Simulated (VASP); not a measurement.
Mg33S31 (a cell with a defect): relaxation of the atoms with PBEsol

Mg33S31 (a cell with a defect):

```
S Mg
1.0
    10.36396    0.00000    0.00000
     0.00000   10.36396    0.00000
     0.00000    0.00000   10.36396
S Mg
31 33
Direct
  0.24719 0.00055 0.99784
  0.24903 0.99824 0.50013
  0.25278 0.49853 0.00208
  0.74581 0.99696 0.00032
  0.74821 0.99930 0.49876
  0.75136 0.49949 0.99947
  0.74830 0.50065 0.49941
  0.99580 0.25067 0.00057
  0.99689 0.24871 0.50175
  0.00256 0.74791 0.99982
  0.00240 0.74839 0.49973
  0.50095 0.24551 0.99972
  0.49846 0.24955 0.50098
  0.50035 0.74822 0.00202
  0.49934 0.75097 0.50120
  0.99951 0.99909 0.25244
  0.99846 0.99837 0.75030
  0.99935 0.50188 0.24971
  0.00108 0.49977 0.75108
  0.50023 0.99884 0.24895
  0.49772 0.00136 0.74725
  0.50270 0.49955 0.24975
  0.49730 0.49730 0.75002
  0.24839 0.25164 0.25164
  0.25121 0.24911 0.75103
  0.24730 0.75271 0.25038
  0.25230 0.74870 0.74723
  0.74584 0.24653 0.24838
  0.74800 0.25417 0.74787
  0.75201 0.74730 0.25192
  0.74770 0.75202 0.75357
  0.25095 0.49966 0.49503
  0.99647 0.00340 0.99994
  0.00130 0.00189 0.49844
  0.00129 0.50131 0.99742
  0.99671 0.50143 0.49926
  0.49997 0.99912 0.00353
  0.50075 0.99909 0.49990
  0.50024 0.50147 0.00297
  0.50391 0.49787 0.50333
  0.25140 0.24845 0.00251
  0.25049 0.25104 0.49850
  0.25033 0.75157 0.00189
  0.24827 0.74901 0.49989
  0.75511 0.24423 0.00315
  0.74997 0.25356 0.50195
  0.74750 0.74937 0.00133
  0.74755 0.74834 0.50148
  0.24974 0.99699 0.25245
  0.25132 0.99965 0.75082
  0.24822 0.50025 0.25201
  0.24947 0.50099 0.75080
  0.75419 0.00080 0.24988
  0.74980 0.00122 0.75000
  0.74828 0.50249 0.24779
  0.74868 0.49929 0.75172
  0.00195 0.24856 0.25184
  0.00362 0.25025 0.74941
  0.99945 0.74739 0.24802
  0.00026 0.74587 0.74590
  0.49928 0.24772 0.25082
  0.50088 0.25016 0.74959
  0.49958 0.75234 0.24802
  0.50238 0.75035 0.74962
```

- Program: VASP 6.6.1
- Task: relaxation of the atoms
- Functional: PBEsol
- Potentials or basis: VASP PAW PBE potentials, release 64 (S, Mg)
- Cutoff: 450 eV
- k mesh: 1 × 1 × 1, shifted
- Occupations: fermi-dirac, width 0.05 eV
- Spin: no spin polarisation
- Dipole correction: no
- Charge: -2
- Further INCAR settings: LREAL = Auto; ALGO = Normal; EDIFF = 1e-07; ISYM = -1; IBRION = 2; EDIFFG = -0.03; NSW = 100; NELECT = 254.0

```yaml
Energy_gained_by_relaxing: 13.3 meV/atom
Ionic_steps: 14
Largest_force_after_relaxing: 0.030 eV/Å
```

Forces in eV/Å, atoms in the order of the input:
```
S   -0.001  0.004 -0.004
S    0.001 -0.002 -0.004
S   -0.009  0.002  0.013
S   -0.003 -0.001  0.004
S    0.000  0.006  0.003
S   -0.001 -0.004  0.007
S   -0.012  0.002  0.005
S   -0.005 -0.009 -0.007
S    0.007  0.007  0.004
S   -0.003 -0.008  0.004
S   -0.003  0.000  0.004
S   -0.001  0.007 -0.004
S   -0.001 -0.006 -0.005
S    0.010  0.006  0.001
S    0.002 -0.005 -0.001
S   -0.020 -0.009 -0.016
S    0.001  0.001 -0.008
S    0.000 -0.004 -0.010
S    0.007  0.001 -0.011
S   -0.005  0.007 -0.001
S    0.008  0.005  0.013
S   -0.010 -0.003  0.007
S    0.010  0.001  0.002
S   -0.001  0.011  0.005
S   -0.003 -0.008  0.009
S    0.001  0.008 -0.017
S    0.000 -0.003 -0.009
S   -0.006 -0.005 -0.007
S   -0.002 -0.008  0.003
S    0.003  0.002 -0.006
S    0.018 -0.002  0.004
Mg  -0.012 -0.005  0.017
Mg  -0.006  0.002  0.000
Mg  -0.006 -0.003 -0.007
Mg  -0.004 -0.010  0.003
Mg   0.014  0.003 -0.006
Mg   0.005 -0.009  0.002
Mg   0.004  0.007  0.005
Mg   0.010  0.006 -0.002
Mg   0.006 -0.002  0.012
Mg  -0.009 -0.003  0.012
Mg  -0.003  0.008  0.026
Mg   0.012  0.000 -0.005
Mg  -0.004 -0.003 -0.020
Mg   0.004  0.000 -0.004
Mg  -0.003 -0.006 -0.007
Mg   0.000  0.002  0.005
Mg   0.004  0.010  0.007
Mg   0.000  0.012 -0.004
Mg   0.005 -0.009  0.010
Mg  -0.009  0.021 -0.011
Mg   0.002 -0.026 -0.015
Mg  -0.007 -0.004 -0.008
Mg   0.006  0.005  0.009
Mg   0.001 -0.009 -0.001
Mg  -0.004  0.013  0.000
Mg  -0.016 -0.008 -0.016
Mg   0.005 -0.005 -0.003
Mg  -0.003  0.000 -0.005
Mg   0.010  0.004 -0.011
Mg  -0.006 -0.002  0.010
Mg   0.005  0.009  0.004
Mg   0.000  0.002  0.007
Mg   0.013  0.006  0.018
```

The path:
```tsv
step	energy change (eV)	largest force (eV/Å)	pressure (GPa)
1	0.0000	1.0552	4.20
2	-0.4152	0.5557	4.16
3	-0.7043	0.3118	4.25
4	-0.7600	0.1505	4.27
5	-0.7787	0.2041	4.30
6	-0.7979	0.1135	4.30
7	-0.8085	0.1774	4.31
8	-0.8245	0.0749	4.30
9	-0.8313	0.0810	4.29
10	-0.8419	0.0509	4.28
11	-0.8460	0.0524	4.26
12	-0.8506	0.0381	4.26
13	-0.8509	0.0484	4.26
14	-0.8541	0.0299	4.27
```

Final structure:
```
S Mg
1.0
    10.36396    0.00000    0.00000
     0.00000   10.36396    0.00000
     0.00000    0.00000   10.36396
S Mg
31 33
Cartesian
  2.5899 10.3602 0.0017
  2.5896 10.3606 5.1851
  2.5904 5.1786 10.3634
  7.7720 10.3613 0.0013
  7.7718 10.3592 5.1837
  7.7711 5.1801 0.0005
  7.7739 5.1785 5.1834
  10.3463 2.5762 10.3525
  10.2455 2.4768 5.1695
  10.3581 7.7743 10.3614
  10.3593 7.7701 5.1821
  5.1845 2.5839 0.0081
  5.1840 2.5875 5.1877
  5.1936 7.7824 0.0177
  5.2943 7.8781 5.1998
  10.3486 10.3489 2.5810
  10.3591 10.3569 7.7790
  10.2342 5.1668 2.4710
  0.0122 5.1764 7.7612
  5.1839 10.3628 2.5915
  5.1953 0.0080 7.7882
  5.1665 5.1810 2.6094
  5.3060 5.1890 7.8997
  2.5701 2.4923 2.4966
  2.5902 2.5623 7.8016
  2.5864 7.7937 2.5699
  2.6071 7.8615 7.8725
  7.7518 2.5766 2.5811
  7.7733 2.5831 7.7804
  7.7686 7.7752 2.5880
  7.7862 7.7806 7.7872
  2.5946 5.1783 5.1767
  0.0023 10.3555 10.3598
  10.3311 10.3159 5.1803
  10.3323 5.1753 10.3115
  10.2628 5.0729 5.0591
  5.1772 0.0040 0.0101
  5.2125 0.0390 5.1900
  5.2087 5.1836 0.0585
  5.2844 5.2818 5.3126
  2.5839 2.5532 10.3332
  2.4862 2.4859 5.1108
  2.5925 7.8043 0.0354
  2.6914 7.8699 5.2594
  7.7633 2.5909 10.3628
  7.7246 2.5555 5.1818
  7.7765 7.7674 0.0057
  7.8167 7.7990 5.1862
  2.5822 10.3275 2.5595
  2.5951 0.0269 7.8076
  2.4613 5.1036 2.4891
  2.7166 5.2520 7.8731
  7.7652 10.3575 2.5974
  7.7778 10.3631 7.7702
  7.7138 5.1774 2.5614
  7.8279 5.1785 7.8054
  10.3550 2.5837 2.5899
  0.0104 2.5951 7.7495
  0.0081 7.7455 2.6024
  0.0260 7.7560 7.7634
  5.1490 2.5998 2.6069
  5.1681 2.6085 7.7677
  5.1654 7.7619 2.6195
  5.1855 7.7725 7.7797
```

Levels at points of the mesh, in eV from the Fermi level:
| k point | band 124 | band 125 | band 126 | band 127 | band 128 | band 129 | band 130 | band 131 |
| --- | --- | --- | --- | --- | --- | --- | --- | --- |
| (0.25, 0.25, 0.25) | -3.30 | -2.57 | -0.52 | -0.02 | 0.02 | 0.24 | 0.31 | 0.31 |

Wall time 11 min on 4 MPI ranks on Intel(R) Xeon(R) 6975P-C (Granite Rapids) (shared host), peak memory 0.35 GiB a rank.

Caveat: the cell carries a net charge on a neutralising background, which shifts energy and pressure; the cell is charged against a uniform background, so pressure and absolute levels hang on convention; the PAW data sets were made with another functional, which shifts forces and pressure a little.
